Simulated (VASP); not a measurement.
Runs of VASP 6.6.1 on Zn. The typed cell holds 1 atom: a = 2.957 Å, b = 2.540 Å, c = 2.586 Å, α = 106.99°, β = 108.68°, γ = 110.68°. 

```tsv
level	potentials or basis	k mesh	smearing	gap on the mesh (eV)	pressure (GPa)
r2SCAN	VASP PAW PBE potentials, release 64 (Zn)	12 × 14 × 14	gaussian 0.05 eV	none	-1.8
r2SCAN	VASP PAW PBE potentials, release 64 (Zn)	10 × 11 × 11	gaussian 0.05 eV	none	-1.8
LDA	VASP PAW LDA potentials, release 64 (Zn)	15 × 17 × 17	gaussian 0.1 eV	none	(a)
LDA	VASP PAW LDA potentials, release 64 (Zn)	18 × 20 × 20	gaussian 0.1 eV	none	-5.8
```

Alike in all rows: task single point; no spin polarisation; cell as given; cutoff (eV) 520.

Estimate the missing entries.

(a) -5.9.

Caveats: the PAW data sets were made with another functional, which shifts forces and pressure a little (at least some runs); the cell stands under tension (at least some runs).

A gap of «none» marks levels without a gap at the run's occupations.

Wall-clock times: LDA single point (2 runs), 82 s to 2.6 min each; r2SCAN single point (2 runs), 88 s to 2.8 min each. They ran on one MPI rank of Intel Xeon 6975P-C (Granite Rapids). Each time covers all that its run computed. The hosts were shared with other jobs, which can slow a run.
